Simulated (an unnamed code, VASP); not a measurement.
WC in VASP and in the unnamed code

INCAR

```
SYSTEM = WC
PREC     = Accurate       ! precision mode
ENCUT    = 1300           ! plane-wave cutoff, eV
EDIFF    = 1E-6           ! SCF threshold, eV
ISMEAR   = 0              ! smearing method
SIGMA    = 0.15           ! smearing width, eV
LREAL    = .FALSE.        ! projectors in reciprocal space
LASPH    = .TRUE.         ! aspherical terms in the spheres
NELM     = 120            ! most SCF steps
ALGO     = Normal         ! electronic algorithm
ISIF     = 2              ! what is computed and relaxed
LWAVE    = .FALSE.        ! write WAVECAR
LCHARG   = .TRUE.         ! write CHGCAR
GGA      = PS             ! functional
LELF     = .TRUE.         ! ELF
LVHAR    = .TRUE.       
NBANDS   = 16             ! bands
GGA_COMPAT= .FALSE.
```

File KPOINTS:

```
Automatic mesh
0
G
  18 18 16
  0 0 0
```

File POSCAR:

```
WC
1.0
    2.9440089575      0.0000000000      0.0000000000
   -1.4720044788      2.4742293084      0.0000000000
    0.0000000000      0.0000000000      2.8290000000
W C
1 1
Direct
    0.0000000000      0.0000000000      0.0000000000
    0.6666666667      0.3333333333      0.5000000000
```

Input for the unnamed code:

```yaml
crystal:
  lattice:
    - [2.9440089575, 0.0, 0.0]
    - [-1.4720044788, 2.4742293084, 0.0]
    - [0.0, 0.0, 2.829]
  atoms:
    - { symbol: W, position: [0.0, 0.0, 0.0] }
    - { symbol: C, position: [0.6666666667, 0.3333333333, 0.5] }
basis:
  ecutwfc: 420
kpoints:
  mp_grid: { grid: [18, 18, 16] }
hamiltonian:
  xc: pbesol
scf:
  occupations: { method: gaussian, width: 0.15 }
output:
  forces: true
  stress: true
  eigenvalues: true
```

Change from the starting cell: strain +0.0150 x Voigt [1, -1, 0, 0, 0, 0], atoms carried along.

Alike in both runs: task single point; functional PBEsol; k mesh 18 × 18 × 16; occupations gaussian, width 0.15 eV; no spin polarisation.

|  | VASP | unnamed code |
| --- | --- | --- |
| version | VASP 6.6.1 | unnamed code |
| potentials or method | VASP PAW PBE potentials, release 64 (W_sv, C_h) | scalar-relativistic, plane waves, PAW |
| plane-wave cutoff (eV) | 1300 | 420 |
| valence electrons in the cell | 18 | 18 |

```csv
,VASP,unnamed code,unnamed code less VASP
gap on the k mesh at the Fermi level (eV),none,none,-
pressure (GPa),0.7,-0.5,-1.19
"traceless stress, the component that is largest in VASP (GPa)",7.58,7.65,+0.062
rms of the force components (eV/Å),0.106,0.103,-0.0025
```

VASP's potentials were made for PBE, not for PBEsol. Atom by atom the forces differ by 0.002 eV/Å (rms over components). A gap of «none» marks a metal or a gap that the smearing closes. The functional is the same, so the differences come from potentials, cutoffs and numerics.

Neither program's run includes spin-orbit coupling.

Cost of the runs:

|  | VASP | unnamed code |
| --- | --- | --- |
| wall time | not given | 20 s |
| run on | 1 core | 1 thread |
| processor | Intel Xeon 6975P-C (Granite Rapids) | Arm Neoverse V1 |
| launch command | `mpirun -np 1 vasp_std > vasp.out` | `dft run input.yaml --threads 1 --pin off --max-ram 2560MiB --backend cpu --events-out ev --progress --plain --runs-dir out` |

Each time is that of a single run on a shared host, so it is rough. A run may also have computed things that aren't shown. The unnamed code was a development build. These times show the scale of the cost.
